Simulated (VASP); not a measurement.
Input of a VASP 6.6.1 run:

INCAR

```
SYSTEM = Ag4O3
  PREC = Accurate
  ENCUT = 520
  EDIFF = 1E-6
  ISMEAR = 0
  SIGMA = 0.1
  LREAL = .False.
  LASPH = .True.
  NELM = 100
  ALGO = Normal
  ISIF = 2
  LWAVE = .False.
  LCHARG = .False.
  GGA = PE
  NBANDS = 40
```

KPOINTS

```
regular mesh
0
Gamma
  8 8 8
  0 0 0
```

The input POSCAR:

```
Ag4O3
1.0
    4.7792233355      0.0000000000      0.0000000000
    0.0000000000      4.7792233355      0.0000000000
    0.0000000000      0.0000000000      4.7792233355
Ag O
4 3
Direct
    0.7127337367      0.7127337367      0.7127337367
    0.2872662633      0.2872662633      0.7127337367
    0.2872662633      0.7127337367      0.2872662633
    0.7127337367      0.2872662633      0.2872662633
    0.0000000000      0.0000000000      0.5000000000
    0.5000000000      0.0000000000      0.0000000000
    0.0000000000      0.5000000000      0.0000000000
```

Potentials or basis: VASP PAW PBE potentials, release 64 (Ag, O).

Launch:

```bash
$ cat potpaw_PBE.64/Ag/POTCAR potpaw_PBE.64/O/POTCAR > POTCAR
$ mpirun -np 1 vasp_std > vasp.out
```

(1) Predict the band gap on the k mesh.

(2) Estimate the largest force.

(3) Predict the pressure.

Answers

(1) zero (bands 31 and 32 overlap by 0.60 eV).

(2) 0.009 eV/Å.

(3) -0.1 GPa.

The PBE single point behind this (7 atoms in its input) took 1.9 min of wall time on one MPI rank of Intel Xeon 8481C. The host was shared with other jobs.
